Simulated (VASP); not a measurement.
Hf4Si:

```
CELL_PARAMETERS angstrom
4.83385 0.00000 0.00000
0.00000 4.83385 0.00000
0.00000 0.00000 4.83385
ATOMIC_POSITIONS crystal
Hf 0.50000 0.00000 0.00000
Hf 0.00000 0.50000 0.00000
Hf 0.00000 0.00000 0.50000
Hf 0.00000 0.00000 0.00000
Si 0.50000 0.50000 0.50000
```

The cell was generated, and may not be a known phase.

```yaml
Program: VASP 6.6.1
Task: relaxation of cell and atoms
Functional: PBE
Potentials_or_basis: VASP PAW PBE potentials, release 64 (Hf_pv, Si)
Cutoff: 500 eV
k_mesh: 4 × 4 × 4
Occupations: gaussian, width 0.2 eV
Spin: no spin polarisation
```

At the start: pressure 12.5 GPa; volume 22.59 Å³/atom.

Q: Where does the relaxation end?

A: Over 3 steps the energy falls by 123.9 meV/atom and the volume is 26.22 Å³/atom (+16.1 %); space group Pm-3m (No. 221, to 0.1 Å) before and after.

The path:
```tsv
step	energy change (eV)	largest force (eV/Å)	pressure (GPa)	volume (Å³)
1	0.0000	0.0000	12.46	112.95
2	-0.4046	0.0000	-4.84	144.17
3	-0.6193	0.0000	0.01	131.08
```

Final structure:
```cif
data_structure
_symmetry_space_group_name_H-M 'P 1'
_symmetry_Int_Tables_number 1
_cell_length_a 5.0798
_cell_length_b 5.0798
_cell_length_c 5.0798
_cell_angle_alpha 90.000
_cell_angle_beta 90.000
_cell_angle_gamma 90.000
_cell_volume 131.08
loop_
_atom_site_label
_atom_site_type_symbol
_atom_site_fract_x
_atom_site_fract_y
_atom_site_fract_z
_atom_site_occupancy
Hf1 Hf 0.50000 0.00000 0.00000 1
Hf2 Hf 0.00000 0.50000 0.00000 1
Hf3 Hf 0.00000 0.00000 0.50000 1
Hf4 Hf 0.00000 0.00000 0.00000 1
Si1 Si 0.50000 0.50000 0.50000 1
```

Caveat: the volume moved by over 15 % at a fixed basis, so the end points are rough; the highest band is partly filled, so the run has too few bands.

Cost: the PBE cell relaxation behind this (5 atoms in its input) took 81 s of wall time on one MPI rank of Intel Xeon (Emerald Rapids). The command was `mpirun -np 1 vasp_std > vasp.out`. The host was shared with other jobs.
